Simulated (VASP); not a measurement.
Input of a VASP 6.6.1 run:

File INCAR:

```
SYSTEM = SiGe2
PREC     = Accurate       ! precision mode
ENCUT    = 600            ! plane-wave cutoff, eV
EDIFF    = 1E-7           ! SCF threshold, eV
ISMEAR   = 0              ! smearing method
SIGMA    = 0.1            ! smearing width, eV
LREAL    = .False.        ! projectors in reciprocal space
LASPH    = .True.         ! aspherical terms in the spheres
NELM     = 80             ! most SCF steps
ALGO     = Normal         ! electronic algorithm
ISIF     = 3              ! what is computed and relaxed
LWAVE    = .False.        ! write WAVECAR
LCHARG   = .False.        ! write CHGCAR
GGA      = PE             ! functional
IBRION   = 2              ! ionic algorithm
NSW      = 100            ! ionic steps
EDIFFG   = -0.01          ! ionic threshold
```

Contents of KPOINTS:

```
Automatic mesh
0
Gamma
  12 12 16
  0 0 0
```

File POSCAR:

```
SiGe2
1.0
    4.7767613888      0.0000000000      0.0000000000
   -2.3883806944      4.1367967105      0.0000000000
    0.0000000000      0.0000000000      2.7350465768
Si Ge
1 2
Direct
    0.0000000000      0.0000000000      0.0000000000
    0.3333333333      0.6666666667      0.5000000000
    0.6666666667      0.3333333333      0.5000000000
```

Potentials or basis: VASP PAW PBE potentials, release 64 (Si, Ge_d).

The run is started by

```console
$ cat potpaw_PBE.64/Si/POTCAR potpaw_PBE.64/Ge_d/POTCAR > POTCAR
$ mpirun -np 1 vasp_std > vasp.out
```

Q: Predict the relaxed cell.

A: a = 4.808 Å, b = 4.808 Å, c = 2.714 Å, α = 90.00°, β = 90.00°, γ = 120.00°.

Q: Estimate the band gap on the k mesh.

A: Zero (bands 16 and 17 overlap by 5.28 eV).

Q: Predict the space group after relaxing (to 0.1 Å).

A: P6/mmm (No. 191).

Q: Estimate the relaxed volume.

A: 18.11 Å³/atom.

Final structure:
```cif
data_structure
_symmetry_space_group_name_H-M 'P 1'
_symmetry_Int_Tables_number 1
_cell_length_a 4.8080
_cell_length_b 4.8080
_cell_length_c 2.7138
_cell_angle_alpha 90.000
_cell_angle_beta 90.000
_cell_angle_gamma 120.000
_cell_volume 54.33
loop_
_atom_site_label
_atom_site_type_symbol
_atom_site_fract_x
_atom_site_fract_y
_atom_site_fract_z
_atom_site_occupancy
Si1 Si 0.00000 0.00000 0.00000 1
Ge1 Ge 0.33333 0.66667 0.50000 1
Ge2 Ge 0.66667 0.33333 0.50000 1
```

The PBE cell relaxation behind this (3 atoms in its input) needed 11 min (wall time) on one MPI rank of Intel Xeon 6975P-C (Granite Rapids). The host was shared, so the time is rough.
